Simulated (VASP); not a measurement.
CsCl, 2 atoms in the cell. The structure is cubic, space group Fm-3m (No. 225). The conventional cell has a = 7.013 Å, b = 7.013 Å, c = 7.013 Å, α = 90.00°, β = 90.00°, γ = 90.00°. Cs (site symmetry m-3m) has 6 Cl at 3.51 Å within 4.6 Å. Within 4.6 Å of Cl (site symmetry m-3m) lie 6 Cs at 3.51 Å. 

| Quantity | Value |
| --- | --- |
| Program | VASP 6.6.1 |
| Task | single point |
| Functional | BLYP |
| Potentials or basis | VASP PAW PBE potentials, release 64 (Cs_sv, Cl) |
| Cutoff | 500 eV |
| k mesh | 4 × 4 × 4 |
| Occupations | gaussian, width 0.1 eV |
| Spin | no spin polarisation |
| Dipole correction | no |
| Further INCAR settings | ALGO = Normal; EDIFF = 1e-06; NBANDS = 15 |

Potentials or basis: VASP PAW PBE potentials, release 64 (Cs_sv, Cl).

The run is started by

```console
$ cat potpaw_PBE.64/Cs_sv/POTCAR potpaw_PBE.64/Cl/POTCAR > POTCAR
$ mpirun -np 1 vasp_std > vasp.out
```

Hardware: 1 thread of Intel(R) Xeon(R) 6975P-C (Granite Rapids), with other jobs on the host.

Problem. Estimate the wall time of this run.

Solution. Run time: 12 s on 1 thread of Intel(R) Xeon(R) 6975P-C (Granite Rapids), with other jobs on the host, peak memory 0.2 GiB. Counts: scf iterations 12, k points 8.
